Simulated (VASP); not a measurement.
# Ta (Pm-3m) in VASP: further runs

The runs below take Ta through electric field gradients, with PBE.

Program: VASP 6.6.1. These are calculated values, not measurements. Logs are shortened: lines on timing, memory, paths and dates and some standing lists are left out, and cuts for length are marked.

## (1) The cell of the first run

Symmetry: Pm-3m, No. 221, cubic system. Conventional cell: a = 2.705 Å, b = 2.705 Å, c = 2.705 Å, α = 90.00°, β = 90.00°, γ = 90.00°. Within 3.6 Å of Ta (site symmetry m-3m) lie 6 Ta at 2.70 Å.

This isn't the form of Ta at room conditions, which is bcc.

## (2) Electric field gradients, PBE (19.79 Å³/atom)

INCAR

```
  ALGO = Normal
  EDIFF = 1E-8
  ENCUT = 400
  GGA = PE
  GGA_COMPAT = F
  ISIF = 2
  ISMEAR = -1
  LASPH = T
  LCHARG = F
  LEFG = T
  LREAL = F
  LWAVE = F
  NBANDS = 12
  NELM = 120
  PREC = Accurate
  SIGMA = 0.03
```

KPOINTS

```
k-points
0
Gamma
  13 13 13
```

POSCAR

```
Ta
1.0
    2.7046704528      0.0000000000      0.0000000000
    0.0000000000      2.7046704528      0.0000000000
    0.0000000000      0.0000000000      2.7046704528
Ta
1
Direct
    0.0000000000      0.0000000000      0.0000000000
```

Potentials or basis: VASP PAW PBE potentials, release 64 (Ta_pv).

Started as:

```
$ cat potpaw_PBE.64/Ta_pv/POTCAR > POTCAR
$ mpirun -np 1 vasp_std > vasp.out
```

OUTCAR:

```text
EDIFF = 1E-8
   ENCUT = 400
   GGA = PE
   ISIF = 2
   ISMEAR = -1
   LASPH = T
   LREAL = F
   NELM = 120
   PREC = Accurate

 ion  position               nearest neighbor table
   1  0.000  0.000  0.000-

  LATTYP: Found a simple cubic cell.
 ALAT       =     2.7046704528

  Lattice vectors:

 A1 = (   2.7046704528,   0.0000000000,   0.0000000000)
 A2 = (   0.0000000000,   2.7046704528,   0.0000000000)
 A3 = (   0.0000000000,   0.0000000000,   2.7046704528)

Analysis of symmetry for initial positions (statically):
=====================================================================
 Subroutine PRICEL returns:
 Original cell was already a primitive cell.

 Routine SETGRP: Setting up the symmetry group for a
 simple cubic supercell.

 Subroutine GETGRP returns: Found 48 space group operations
 (whereof 48 operations were pure point group operations)
 out of a pool of 48 trial point group operations.

The static configuration has the point symmetry O_h .

Analysis of symmetry for dynamics (positions and initial velocities):
=====================================================================
 Subroutine PRICEL returns:
 Original cell was already a primitive cell.

 Routine SETGRP: Setting up the symmetry group for a
 simple cubic supercell.

 Subroutine GETGRP returns: Found 48 space group operations
 (whereof 48 operations were pure point group operations)
 out of a pool of 48 trial point group operations.

The dynamic configuration has the point symmetry O_h .

 Subroutine INISYM returns: Found 48 space group operations
 (whereof 48 operations are pure point group operations),
 and found     1 'primitive' translations

----------------------------------------------------------------------------------------

                                     Primitive cell

  volume of cell :      19.7853

  direct lattice vectors                    reciprocal lattice vectors
     2.704670453  0.000000000  0.000000000     0.369730811  0.000000000  0.000000000
     0.000000000  2.704670453  0.000000000     0.000000000  0.369730811  0.000000000
     0.000000000  0.000000000  2.704670453     0.000000000  0.000000000  0.369730811

  length of vectors
     2.704670453  2.704670453  2.704670453     0.369730811  0.369730811  0.369730811

  position of ions in fractional coordinates (direct lattice)
     0.000000000  0.000000000  0.000000000

  ion indices of the primitive-cell ions
   primitive index   ion index
                 1           1

----------------------------------------------------------------------------------------

 KPOINTS: k-points

Automatic generation of k-mesh.
 Grid dimensions read from file:
 generate k-points for:   13   13   13

 Generating k-lattice:

  Cartesian coordinates                     Fractional coordinates (reciprocal lattice)
     0.028440832  0.000000000  0.000000000     0.076923077  0.000000000  0.000000000
     0.000000000  0.028440832  0.000000000     0.000000000  0.076923077  0.000000000
     0.000000000  0.000000000  0.028440832     0.000000000  0.000000000  0.076923077

  Length of vectors
     0.028440832  0.028440832  0.028440832

  Shift w.r.t. Gamma in fractional coordinates (k-lattice)
     0.000000000  0.000000000  0.000000000

 Subroutine IBZKPT returns following result:
 ===========================================

 Found     84 irreducible k-points:

 Following reciprocal coordinates:
            Coordinates               Weight
  0.000000  0.000000  0.000000      1.000000
  0.076923  0.000000  0.000000      6.000000
  0.153846  0.000000  0.000000      6.000000
  0.230769  0.000000  0.000000      6.000000
  0.307692  0.000000  0.000000      6.000000
  0.384615  0.000000  0.000000      6.000000
[... 16 lines left out ...]
  0.307692  0.307692  0.000000     12.000000
  0.384615  0.307692  0.000000     24.000000
 [... further k-points ...]
   k-points           NKPTS =     84   k-points in BZ     NKDIM =     84   number of bands    NBANDS=     12
   number of dos      NEDOS =    301   number of ions     NIONS =      1
   total plane-waves  NPLWV =   5832
   dimension x,y,z NGX =    18 NGY =   18 NGZ =   18
   dimension x,y,z NGXF=    36 NGYF=   36 NGZF=   36
   ions per type =               1
   NGX,Y,Z   is equivalent  to a cutoff of  11.06, 11.06, 11.06 a.u.
   NGXF,Y,Z  is equivalent  to a cutoff of  22.13, 22.13, 22.13 a.u.
 SYSTEM =  unknown system
   PREC   = accura    normal or accurate (medium, high low for compatibility)
   ISTART =      0    job   : 0-new  1-cont  2-samecut
   ICHARG =      2    charge: 1-file 2-atom 10-const
   ISPIN  =      1    spin polarized calculation?
   LNONCOLLINEAR =      F non collinear calculations
   LSORBIT =      F    spin-orbit coupling
   LASPH  =      T    aspherical Exc in radial PAW
   ENCUT  =  400.0 eV  29.40 Ry    5.42 a.u.   4.41  4.41  4.41*2*pi/ulx,y,z
   NELM   =    120;   NELMIN=  2; NELMDL= -5     # of ELM steps
   EDIFF  = 0.1E-07   stopping-criterion for ELM
   LREAL  =      F    real-space projection
   EDIFFG = 0.1E-06   stopping-criterion for IOM
   NSW    =      0    number of steps for IOM
   IBRION =     -1    ionic relax: 0-MD 1-quasi-New 2-CG
   NFREE  =      0    steps in history (QN), initial steepest desc. (CG)
   ISIF   =      2    stress and relaxation
   ISYM   =      2    0-nonsym 1-usesym 2-fastsym
   POTIM  = 0.5000    time-step for ionic-motion
   TEBEG  =    0.0;   TEEND  =   0.0 temperature during run
   PSTRESS=    0.0 pullay stress
   NELECT =      11.0000    total number of electrons
   NUPDOWN=      -1.0000    fix difference up-down
   EMIN   =  10.00;   EMAX   =-10.00  energy-range for DOS
   EFERMI =   0.00;   METHOD = LEGACY
   ISMEAR =    -1;   SIGMA  =   0.03  broadening in eV -4-tet -1-fermi 0-gaus
   EFERMI_NEDOS =   21; number of points for ismear=-14 and -15
   IALGO  =     38    algorithm
   IMIX   =      4    mixing-type and parameters
     AMIX     =   0.40;   BMIX     =  1.00
     AMIX_MAG =   1.60;   BMIX_MAG =  1.00
  volume/ion in A,a.u.               =      19.79       133.52
  Fermi-wavevector in a.u.,A,eV,Ry     =   1.346144  2.543842 24.655150  1.812102
  Thomas-Fermi vector in A             =   2.473999
   LORBIT       =      0    0 simple, 1 ext, 2 COOP (PROOUT), +10 PAW based schemes
   GGA     = PE    functional components
   LHFCALC =     F    Hartree Fock is set to
   AEXX    =    0.0000 exact exchange contribution
   IVDW    =     0    specifies the selected vdW correction
   LEPSILON=     F    determine dielectric tensor
   LRPA    =     F    only Hartree local field effects (RPA)
 non-spin polarized calculation
  energy-cutoff  :      400.00
  volume of cell :       19.79
 maximum number of plane-waves:       371
 NGX is ok and might be reduce to    18
   NGX =  9   NGY =  9   NGZ =  9

 number of electron      10.9999995 magnetization

 Free energy of the ion-electron system (eV)
  ---------------------------------------------------
  ext. energy  EPLUGINS =         0.00000000
  ---------------------------------------------------
  free energy    TOTEN  =       -10.68609035 eV

  energy without entropy =      -10.68370119  energy(sigma->0) =      -10.68489577

 E-fermi :   4.7503     XC(G=0): -12.0271

 val. band max:        4.7221300108   @ k =   0.2308   0.2308   0.0769
 cond. band min:       4.7763799113   @ k =   0.3846   0.3846   0.2308
 fundamental gap:      0.0542499005
 Fermi energy:         4.7503335701

 k-point     1 :       0.0000    0.0000    0.0000
  band No.  band energies     occupation
      1     -28.5233      2.00000
      2     -28.5233      2.00000
      3     -28.5233      2.00000
      4      -2.6306      2.00000
      5       2.0283      2.00000
      6       2.0283      2.00000
      7      11.2001      0.00000
      8      11.2001      0.00000
      9      11.2001      0.00000
     10      19.2446      0.00000
     11      19.6755      0.00000
     12      19.6755      0.00000

 k-point     2 :       0.0769    0.0000    0.0000
  band No.  band energies     occupation
      1     -28.6064      2.00000
      2     -28.5164      2.00000
      3     -28.5164      2.00000
      4      -2.4437      2.00000
      5       2.0793      2.00000
      6       2.2235      2.00000
      7      10.8504      0.00000
      8      10.8504      0.00000
      9      11.2236      0.00000
     10      18.6941      0.00000
     11      19.2538      0.00000
     12      20.1129      0.00000
[... 316 lines left out ...]
 k-point    24 :       0.3846    0.3077    0.0000
  band No.  band energies     occupation
      1     -29.5806      2.00000
      2     -29.3038      2.00000
      3     -28.3381      2.00000
      4       1.5444      2.00000
      5       2.7667      2.00000
      6       6.7342      0.00000
      7       8.1245      0.00000
      8       8.2513      0.00000
      9       8.9202      0.00000
     10      15.3395      0.00000
     11      18.7156      0.00000
     12      19.2857      0.00000

 [... further k-points ...]

------------------------ aborting loop because EDIFF is reached ----------------------------------------

  FORCE on cell =-STRESS in cart. coord.  units (eV):
  Direction    XX          YY          ZZ          XY          YZ          ZX
  --------------------------------------------------------------------------------------
  -------------------------------------------------------------------------------------
  Total        0.7929562      0.7929562      0.7929562     -0.0000000     -0.0000000      0.0000000
  in kB       64.2120776     64.2120776     64.2120776     -0.0000000     -0.0000000      0.0000000
  external PRESSURE =      64.2120776 kB  Pullay stress =       0.0000000 kB

 VOLUME and BASIS-vectors are now :
 -----------------------------------------------------------------------------
  energy-cutoff  :      400.00
  volume of cell :       19.79
      direct lattice vectors                 reciprocal lattice vectors
     2.704670453  0.000000000  0.000000000     0.369730811  0.000000000  0.000000000
     0.000000000  2.704670453  0.000000000     0.000000000  0.369730811  0.000000000
     0.000000000  0.000000000  2.704670453     0.000000000  0.000000000  0.369730811

 POSITION                                       TOTAL-FORCE (eV/Angst)
 -----------------------------------------------------------------------------------
      0.00000      0.00000      0.00000         0.000000      0.000000      0.000000
 -----------------------------------------------------------------------------------
    total drift:                                0.000000      0.000000      0.000000

  FREE ENERGIE OF THE ION-ELECTRON SYSTEM (eV)
  ---------------------------------------------------
  free  energy   TOTEN  =       -10.6860903525 eV

  energy  without entropy=      -10.6837011921  energy(sigma->0) =      -10.68489577

 Electric field gradients (V/A^2)
---------------------------------------------------------------------
 ion       V_xx      V_yy      V_zz      V_xy      V_xz      V_yz
---------------------------------------------------------------------
   1      -0.000     0.000     0.000    -0.000     0.000     0.000
---------------------------------------------------------------------

 Electric field gradients after diagonalization (V/A^2)
 (convention: |V_zz| > |V_xx| > |V_yy|)
----------------------------------------------------------------------
 ion       V_xx      V_yy      V_zz     asymmetry (V_yy - V_xx)/ V_zz
----------------------------------------------------------------------
   1       0.000     0.000    -0.000       0.816
----------------------------------------------------------------------

           NMR quadrupolar parameters

 Cq : quadrupolar parameter    Cq=e*Q*V_zz/h
 eta: asymmetry parameters     (V_yy - V_xx)/ V_zz
 Q  : nuclear electric quadrupole moment in mb (millibarn)
----------------------------------------------------------------------
 ion       Cq(MHz)       eta       Q (mb)
----------------------------------------------------------------------
   1      -0.000       0.816       1.000
----------------------------------------------------------------------
```

Wall time 9.1 s (1 thread of Intel Xeon (Emerald Rapids), shared host); peak memory 0.13 GiB.

What came out:

```
Free energy                             : -10.6861 eV
Pressure                                : 6.4 GPa
Band gap on the k mesh                  : zero (an odd number of electrons rules out a gap without spin polarisation)
Largest electric field gradient by atom : under 0.05 V/Å² on every atom
```

Levels at points of the mesh, in eV from the Fermi level:
```
           k point  band 3  band 4  band 5  band 6  band 7  band 8  band 9  band 10
(0.00, 0.00, 0.00)  -33.27   -7.38   -2.72   -2.72    6.45    6.45    6.45    14.49
```

Caveat: the cell stands under pressure; spin-orbit coupling is left out, which moves the levels of the heavy elements.

## (3) Electric field gradients, PBE (21.43 Å³/atom)

This run uses another cell than the first one, of 21.43 Å³/atom.

INCAR

```
ALGO = Normal
EDIFF = 1E-8
ENCUT = 400
GGA = PE
GGA_COMPAT = False
ISIF = 2
ISMEAR = -1
LASPH = True
LCHARG = False
LEFG = True
LREAL = False
LWAVE = False
NBANDS = 12
NELM = 120
PREC = Accurate
SIGMA = 0.03
```

KPOINTS is that of step 2.

POSCAR

```
Ta
1.0
    2.7778048084      0.0000000000      0.0000000000
    0.0000000000      2.7778048084      0.0000000000
    0.0000000000      0.0000000000      2.7778048084
Ta
1
Direct
    0.0000000000      0.0000000000      0.0000000000
```

Potentials or basis: VASP PAW PBE potentials, release 64 (Ta_pv).

Started as:

```
$ cat potpaw_PBE.64/Ta_pv/POTCAR > POTCAR
$ mpirun -np 1 vasp_std > vasp.out
```

OUTCAR:

```text
EDIFF = 1E-8
   ENCUT = 400
   GGA = PE
   ISIF = 2
   ISMEAR = -1
   LASPH = True
   LREAL = False
   NELM = 120
   PREC = Accurate

 ion  position               nearest neighbor table
   1  0.000  0.000  0.000-

  LATTYP: Found a simple cubic cell.
 ALAT       =     2.7778048084

  Lattice vectors:

 A1 = (   2.7778048084,   0.0000000000,   0.0000000000)
 A2 = (   0.0000000000,   2.7778048084,   0.0000000000)
 A3 = (   0.0000000000,   0.0000000000,   2.7778048084)

Analysis of symmetry for initial positions (statically):
=====================================================================
 Subroutine PRICEL returns:
 Original cell was already a primitive cell.

 Routine SETGRP: Setting up the symmetry group for a
 simple cubic supercell.

[... 540 lines left out ...]
  in kB      -52.2193076    -52.2193076    -52.2193076      0.0000000      0.0000000     -0.0000000
  external PRESSURE =     -52.2193076 kB  Pullay stress =       0.0000000 kB

 VOLUME and BASIS-vectors are now :
 -----------------------------------------------------------------------------
  energy-cutoff  :      400.00
  volume of cell :       21.43
      direct lattice vectors                 reciprocal lattice vectors
     2.777804808  0.000000000  0.000000000     0.359996497  0.000000000  0.000000000
     0.000000000  2.777804808  0.000000000     0.000000000  0.359996497  0.000000000
     0.000000000  0.000000000  2.777804808     0.000000000  0.000000000  0.359996497

 POSITION                                       TOTAL-FORCE (eV/Angst)
 -----------------------------------------------------------------------------------
      0.00000      0.00000      0.00000         0.000000      0.000000      0.000000
 -----------------------------------------------------------------------------------
    total drift:                                0.000000      0.000000      0.000000

  FREE ENERGIE OF THE ION-ELECTRON SYSTEM (eV)
  ---------------------------------------------------
  free  energy   TOTEN  =       -10.6892995195 eV

  energy  without entropy=      -10.6871077298  energy(sigma->0) =      -10.68820362

 Electric field gradients (V/A^2)
---------------------------------------------------------------------
 ion       V_xx      V_yy      V_zz      V_xy      V_xz      V_yz
---------------------------------------------------------------------
   1       0.000     0.000     0.000     0.000    -0.000    -0.000
---------------------------------------------------------------------

 Electric field gradients after diagonalization (V/A^2)
 (convention: |V_zz| > |V_xx| > |V_yy|)
----------------------------------------------------------------------
 ion       V_xx      V_yy      V_zz     asymmetry (V_yy - V_xx)/ V_zz
----------------------------------------------------------------------
   1       0.000     0.000     0.000      -0.017
----------------------------------------------------------------------

           NMR quadrupolar parameters

 Cq : quadrupolar parameter    Cq=e*Q*V_zz/h
 eta: asymmetry parameters     (V_yy - V_xx)/ V_zz
 Q  : nuclear electric quadrupole moment in mb (millibarn)
----------------------------------------------------------------------
 ion       Cq(MHz)       eta       Q (mb)
----------------------------------------------------------------------
   1       0.000      -0.017       1.000
----------------------------------------------------------------------
```

OSZICAR:

```text
N       E                     dE             d eps       ncg     rms          rms(c)
DAV:   1     0.515229054564E+02    0.51523E+02   -0.53361E+03  2020   0.697E+02
DAV:   2    -0.101895102173E+02   -0.61712E+02   -0.59871E+02  2300   0.207E+02
DAV:   3    -0.110651560951E+02   -0.87565E+00   -0.87173E+00  2452   0.245E+01
DAV:   4    -0.110680493191E+02   -0.28932E-02   -0.28930E-02  2268   0.158E+00
DAV:   5    -0.110680637047E+02   -0.14386E-04   -0.14385E-04  2444   0.102E-01    0.108E+01
DAV:   6    -0.107647010118E+02    0.30336E+00   -0.31124E-01  2456   0.524E+00    0.522E+00
DAV:   7    -0.106899818670E+02    0.74719E-01   -0.25972E-01  2348   0.437E+00    0.460E-01
DAV:   8    -0.106894346282E+02    0.54724E-03   -0.10045E-02  2308   0.807E-01    0.159E-01
DAV:   9    -0.106893078259E+02    0.12680E-03   -0.39862E-04  2376   0.195E-01    0.285E-02
DAV:  10    -0.106893000475E+02    0.77784E-05   -0.83233E-06  2312   0.268E-02    0.370E-03
DAV:  11    -0.106892996688E+02    0.37869E-06   -0.16628E-07  2392   0.386E-03    0.703E-04
DAV:  12    -0.106892995174E+02    0.15139E-06   -0.91006E-09  1704   0.911E-04    0.153E-04
DAV:  13    -0.106892995195E+02   -0.21000E-08   -0.10199E-09  1304   0.343E-04
   1 F= -.10689300E+02 E0= -.10688204E+02  d E =-.219179E-02
```

stdout:

```text
POSCAR found type information on POSCAR Ta
 POSCAR found :  1 types and       1 ions
 scaLAPACK will be used
 LDA part: xc-table for (Slater+PW92), standard interpolation
 POSCAR, INCAR and KPOINTS ok, starting setup
 FFT: planning ... GRIDC
 FFT: planning ... GRID_SOFT
 FFT: planning ... GRID
 WAVECAR not read
 entering main loop
ion   1
```

Wall time 12 s (1 thread of Intel Xeon 8481C, shared host); peak memory 0.13 GiB.

What came out:

* Free energy: -10.6893 eV
* Pressure: -5.2 GPa
* Band gap on the k mesh: zero (an odd number of electrons rules out a gap without spin polarisation)
* Largest electric field gradient by atom: under 0.05 V/Å² on every atom

Levels at points of the mesh, in eV from the Fermi level:
```
           k point  band 2  band 3  band 4  band 5  band 6  band 7  band 8  band 9  band 10  band 11
(0.00, 0.00, 0.00)  -33.54  -33.54   -7.09   -2.44   -2.44    5.85    5.85    5.85    14.14    14.14
```

Caveat: the cell stands under tension; spin-orbit coupling is left out, which moves the levels of the heavy elements.

The gap in the log of VASP goes by the Fermi energy; the results here count the filled bands.